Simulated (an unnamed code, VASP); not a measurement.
# AlGa3N4: VASP beside the unnamed code

```
Al Ga N
1.0
     4.33822   -0.05157   -0.05157
    -0.05157    4.33822   -0.05157
    -0.05157   -0.05157    4.33822
Al Ga N
1 3 4
Direct
  0.00000 0.00000 0.00000
  0.50000 0.50000 0.00000
  0.50000 0.00000 0.50000
  0.00000 0.50000 0.50000
  0.75481 0.75481 0.24519
  0.75481 0.24519 0.75481
  0.24519 0.75481 0.75481
  0.24519 0.24519 0.24519
```

Change from the starting cell: equal engineering shear yz, xz and xy -0.0233, equal normal strain along x, y and z -0.0200.

Alike in both runs: task single point; functional LDA; k mesh 6 × 6 × 6; occupations gaussian, width 0.05 eV; no spin polarisation.

|  | VASP | unnamed code |
| --- | --- | --- |
| version | VASP 6.6.1 | unnamed code |
| potentials or method | VASP PAW LDA potentials, release 64 (Al, Ga_d, N_h) | scalar-relativistic, plane waves, PAW |
| plane-wave cutoff (eV) | 1330 | 520 |
| valence electrons in the cell | 62 | 62 |

```tsv
	VASP	unnamed code	unnamed code less VASP
gap on the k mesh at the Fermi level (eV)	2.87	2.86	-0.009
least direct gap on the mesh (eV)	2.87	2.86	-0.009
pressure (GPa)	15.9	14.6	-1.23
traceless stress, the component that is largest in VASP (GPa)	6.39	6.32	-0.077
rms of the force components (eV/Å)	0.363	0.352	-0.0103
```

The unnamed code warns that its potentials were made for another functional, while VASP's fit it. LDA's correlation is that of Perdew and Zunger in VASP and of Perdew and Wang (1992) in the unnamed code. Atom by atom the forces differ by 0.015 eV/Å (rms over components).

How long it took:

- unnamed code: 8.8 s of wall time on 2 threads of an Arm Neoverse V2, started by `dft run input.yaml --threads 2 --pin off --max-ram 4096MiB --backend cpu --events-out ev --progress --plain --runs-dir out`.

Each time is that of a single run on a shared host, so it is rough. A time includes anything else that the run computed. The unnamed code was a development build.
